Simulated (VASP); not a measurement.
Wanted: the native input for a VASP 6.6.1 run.

| Quantity | Value |
| --- | --- |
| Task | single point |
| Functional | PBE |
| Potentials or basis | VASP PAW PBE potentials, release 64 (Si, Ni) |
| Cutoff | 600 eV |
| k mesh | 4 × 8 × 8 |
| Occupations | fermi-dirac, width 0.05 eV |
| Spin | no spin polarisation |
| Dipole correction | no |
| Further INCAR settings | ALGO = Normal; EDIFF = 1e-06; NBANDS = 44 |

The structure of SiNi3 lies in POSCAR:

```
SiNi3
1.0
    7.0840000000      0.0000000000      0.0000000000
    0.0000000000      3.5420000000      0.0000000000
    0.0000000000      0.0000000000      3.5420000000
Si Ni
2 6
Direct
    0.0000000000      0.0000000000      0.0000000000
    0.5000000000      0.0000000000      0.0000000000
    0.0000000000      0.5000000000      0.5000000000
    0.2500000000      0.0000000000      0.5000000000
    0.2500000000      0.5000000000      0.0000000000
    0.5000000000      0.5000000000      0.5000000000
    0.7500000000      0.0000000000      0.5000000000
    0.7500000000      0.5000000000      0.0000000000
```

The input as run:

INCAR

```
PREC     = Accurate       # precision mode
ENCUT    = 600            # plane-wave cutoff, eV
EDIFF    = 1E-6           # SCF threshold, eV
ISMEAR   = -1             # smearing method
SIGMA    = 0.05           # smearing width, eV
LREAL    = False          # projectors in reciprocal space
LASPH    = True           # aspherical terms in the spheres
NELM     = 120            # most SCF steps
ALGO     = Normal         # electronic algorithm
ISIF     = 2              # what is computed and relaxed
LWAVE    = False          # write WAVECAR
LCHARG   = True           # write CHGCAR
GGA      = PE             # functional
LELF     = True           # ELF
LVHAR    = True         
NBANDS   = 44             # bands
GGA_COMPAT= False
```

KPOINTS

```
regular mesh
0
Gamma
  4 8 8
```

Potentials or basis: VASP PAW PBE potentials, release 64 (Si, Ni).

Run with:

```console
$ cat potpaw_PBE.64/Si/POTCAR potpaw_PBE.64/Ni/POTCAR > POTCAR
$ mpirun -np 1 vasp_std > vasp.out
```

It gave:

```json
{
  "Pressure": "-6.0 GPa",
  "Band gap on the k mesh": "zero (bands 34 and 35 overlap by 0.23 eV)"
}
```

Caveat: the cell stands under tension.

Run time: 5.8 min on 1 thread of Oxide Virtual Turin-like Processor (shared host), peak memory 0.28 GiB.
